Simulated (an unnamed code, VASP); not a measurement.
# One calculation of Ag, two programs

```
Ag
1.0
     0.00000    2.17141    2.17141
     2.17141    0.00000    2.17141
     2.17141    2.17141    0.00000
Ag
1
Direct
  0.00000 0.00000 0.00000
```

Alike in both runs: task relaxation of cell and atoms; functional PBE; k mesh 16 × 16 × 16; occupations gaussian, width 0.1 eV; no spin polarisation.

|  | VASP | unnamed code |
| --- | --- | --- |
| version | VASP 6.6.1 | unnamed code |
| potentials or method | VASP PAW PBE potentials, release 64 (Ag) | scalar-relativistic, plane waves, PAW |
| plane-wave cutoff (eV) | 500 | 420 |
| valence electrons in the cell | 11 | 19 |

VASP gave:

```
gap on the k mesh at the Fermi level, each at its own relaxed structure (eV)  : none
relaxed volume (Å³/atom)                                                      : 17.81
relaxed length of the cell vector where the two differ most in proportion (Å) : 2.931
```

Task: What did the unnamed code give for the same quantities?

Result: gap on the k mesh at the Fermi level, each at its own relaxed structure (eV): none; relaxed volume (Å³/atom): 17.85; relaxed length of the cell vector where the two differ most in proportion (Å): 2.933.

A gap of «none» marks a metal or a gap that the smearing closes. VASP's potentials hold 11 valence electrons a cell and the unnamed code's 19, so a difference there can come from the potentials and not from the codes.

Time and hardware:

|  | VASP | unnamed code |
| --- | --- | --- |
| wall time | not given | 11 s |
| run on | 1 core | 1 thread |
| processor | Intel Xeon 8259CL | Intel Xeon Platinum 8488C (Sapphire Rapids) |
| launch command | `mpirun -np 1 vasp_std > vasp.out` | `dft run input.yaml --threads 1 --pin off --max-ram 2560MiB --backend cpu --events-out ev --progress --plain --runs-dir out` |

Each time is that of a single run on a host shared with other jobs, which can slow it. The unnamed code's time covers its whole relaxation, of 5 steps. The unnamed code was a development build. These times show the scale of the cost.
